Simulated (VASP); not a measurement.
ZnCd3TeSe3: single point with PBEsol

ZnCd3TeSe3:

```
Cd Se Te Zn
1.0
     3.03296    3.03296    0.00000
    -3.03296    3.03296    0.00000
     0.00000    0.00000   12.16879
Cd Se Te Zn
3 3 1 1
Direct
  0.99650 0.03819 0.00103
  0.00595 0.97919 0.48850
  0.52995 0.49327 0.24087
  0.52245 0.02173 0.11635
  0.51614 0.01914 0.63006
  0.03849 0.50856 0.37131
  0.95817 0.48083 0.86871
  0.48000 0.53202 0.76125
```

```json
{
  "Program": "VASP 6.6.1",
  "Task": "single point",
  "Functional": "PBEsol",
  "Potentials or basis": "VASP PAW PBE potentials, release 64 (Cd, Se, Te, Zn)",
  "Cutoff": "400 eV",
  "k mesh": "4 × 4 × 1",
  "Occupations": "fermi-dirac, width 0.05 eV",
  "Spin": "no spin polarisation"
}
```

| Property | Result |
| --- | --- |
| Pressure | 1.7 GPa |
| Largest force | 2.411 eV/Å |
| Band gap on the k mesh | 0.47 eV |

Forces in eV/Å, atoms in the order of the input:
```
Cd   1.966 -0.611  0.691
Cd  -0.508  0.669  1.271
Cd  -0.334  0.565  0.442
Se  -0.154 -1.234  0.628
Se  -0.111 -0.331  0.278
Se   0.410 -0.754 -0.717
Te  -0.689  2.148 -0.850
Zn  -0.581 -0.452 -1.744
```

Stress tensor (GPa, compression positive):
```
 2.07 -0.45  0.35
-0.45  1.37 -0.71
 0.35 -0.71  1.54
```

Levels at points of the mesh, in eV from the valence-band top:
```csv
k point,band 33,band 34,band 35,band 36,band 37,band 38,band 39,band 40
"(0.00, 0.00, 0.00)",-1.20,-0.18,-0.10,0.00,0.47,2.44,2.68,3.18
"(0.50, 0.00, 0.00)",-0.98,-0.89,-0.69,-0.44,1.68,2.23,3.29,3.64
"(0.00, 0.50, 0.00)",-1.06,-0.93,-0.83,-0.40,1.84,2.01,3.15,3.50
"(0.50, 0.50, 0.00)",-2.14,-2.01,-1.97,-1.74,2.24,2.81,2.98,3.17
```

Run time: 120 s on 1 thread of AMD EPYC (Zen 3), on a shared host, peak memory 0.24 GiB.

Caveat: the k points lie up to 0.52 Å⁻¹ apart; semilocal functionals underestimate gaps, and a narrow one can read as zero; the PAW data sets were made with another functional, which shifts forces and pressure a little; spin-orbit coupling is left out, which moves the levels of the heavy elements.
